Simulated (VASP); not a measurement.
Wanted: the native input for a VASP 6.6.1 run.

| Item | Value |
| --- | --- |
| Task | relaxation of cell and atoms |
| Functional | PBEsol |
| Potentials or basis | VASP PAW PBE potentials, release 64 (Hg, Te) |
| Cutoff | 500 eV |
| k mesh | 6 × 6 × 6 |
| Occupations | fermi-dirac, width 0.03 eV |
| Spin | no spin polarisation |
| Dipole correction | no |
| Further INCAR settings | ALGO = Normal; EDIFF = 1e-07; IBRION = 2; EDIFFG = -0.01; NSW = 100; ISIF = 3 |

The structure of HgTe lies in POSCAR:

```
HgTe
1.0
    0.0000000000      3.1965974200      3.1965974200
    3.1965974200      0.0000000000      3.1965974200
    3.1965974200      3.1965974200      0.0000000000
Hg Te
1 1
Direct
    0.0000000000      0.0000000000      0.0000000000
    0.7500000000      0.7500000000      0.7500000000
```

One way to write it, as run:

INCAR

```
ALGO     = Normal         # electronic algorithm
EDIFF    = 1E-7           # SCF threshold, eV
EDIFFG   = -0.01          # ionic threshold
ENCUT    = 500            # plane-wave cutoff, eV
GGA      = PS             # functional
GGA_COMPAT= F            
IBRION   = 2              # ionic algorithm
ISIF     = 3              # what is computed and relaxed
ISMEAR   = -1             # smearing method
LASPH    = T              # aspherical terms in the spheres
LCHARG   = F              # write CHGCAR
LREAL    = F              # projectors in reciprocal space
LWAVE    = F              # write WAVECAR
NELM     = 120            # most SCF steps
NELMIN   = 4            
NSW      = 100            # ionic steps
PREC     = Accurate       # precision mode
SIGMA    = 0.03           # smearing width, eV
```

KPOINTS

```
k-points
0
Gamma
  6 6 6
```

Potentials or basis: VASP PAW PBE potentials, release 64 (Hg, Te).

Run with:

```bash
$ cat potpaw_PBE.64/Hg/POTCAR potpaw_PBE.64/Te/POTCAR > POTCAR
$ mpirun -np 1 vasp_std > vasp.out
```

It gave:

* Relaxed volume: 34.63 Å³/atom
* Relaxed cell: a = 4.610 Å, b = 4.610 Å, c = 4.610 Å, α = 60.00°, β = 60.00°, γ = 60.00°
* Space group after relaxing (to 0.1 Å): F-43m (No. 216)
* Energy gained by relaxing: 16.4 meV/atom
* Ionic steps: 3
* Pressure after relaxing: 0.0 GPa
* Band gap on the k mesh: zero (filled and empty bands touch)

Caveat: semilocal functionals underestimate gaps, and a narrow one can read as zero; the PAW data sets were made with another functional, which shifts forces and pressure a little; spin-orbit coupling is left out, which moves the levels of the heavy elements.

Wall time 54 s on 1 thread of Intel(R) Xeon(R) Processor (Emerald Rapids), with other jobs on the host, peak memory 0.21 GiB.
